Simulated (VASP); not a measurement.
Wanted: the native input for a VASP 6.6.1 run.

```
Task                   : single point
Functional             : PBEsol
Potentials or basis    : VASP PAW PBE potentials, release 64 (Se)
Cutoff                 : 500 eV
k mesh                 : 20 × 20 × 20
Occupations            : gaussian, width 0.1 eV
Spin                   : no spin polarisation
Dipole correction      : no
Further INCAR settings : ALGO = Normal; EDIFF = 1e-06; NBANDS = 9
```

The structure of Se lies in POSCAR:

```
Se
1.0
   -1.4890405286      1.4890405286      1.4890405286
    1.4890405286     -1.4890405286      1.4890405286
    1.4890405286      1.4890405286     -1.4890405286
Se
1
Direct
    0.0000000000      0.0000000000      0.0000000000
```

This isn't the form of Se at room conditions, which is trigonal, of chains.

One way to write it, as run:

INCAR

```
SYSTEM = Se
PREC     = Accurate       ! precision mode
ENCUT    = 500            ! plane-wave cutoff, eV
EDIFF    = 1E-6           ! SCF threshold, eV
ISMEAR   = 0              ! smearing method
SIGMA    = 0.1            ! smearing width, eV
LREAL    = .False.        ! projectors in reciprocal space
LASPH    = .True.         ! aspherical terms in the spheres
NELM     = 120            ! most SCF steps
ALGO     = Normal         ! electronic algorithm
ISIF     = 2              ! what is computed and relaxed
LWAVE    = .False.        ! write WAVECAR
LCHARG   = .False.        ! write CHGCAR
GGA      = PS             ! functional
NBANDS   = 9              ! bands
GGA_COMPAT= .False.
```

KPOINTS

```
Automatic mesh
0
Gamma
  20 20 20
  0 0 0
```

Potentials or basis: VASP PAW PBE potentials, release 64 (Se).

The run is started by

```bash
$ cat potpaw_PBE.64/Se/POTCAR > POTCAR
$ mpirun -np 1 vasp_std > vasp.out
```

It gave:

The pressure is 76.1 GPa and the band gap on the k mesh is zero (bands 3 and 4 overlap by 12.66 eV).

Caveat: the cell stands under pressure; the PAW data sets were made with another functional, which shifts forces and pressure a little.

Run time: 14 s on 1 thread of Intel Xeon 8259CL, with other jobs on the host, peak memory 0.14 GiB.
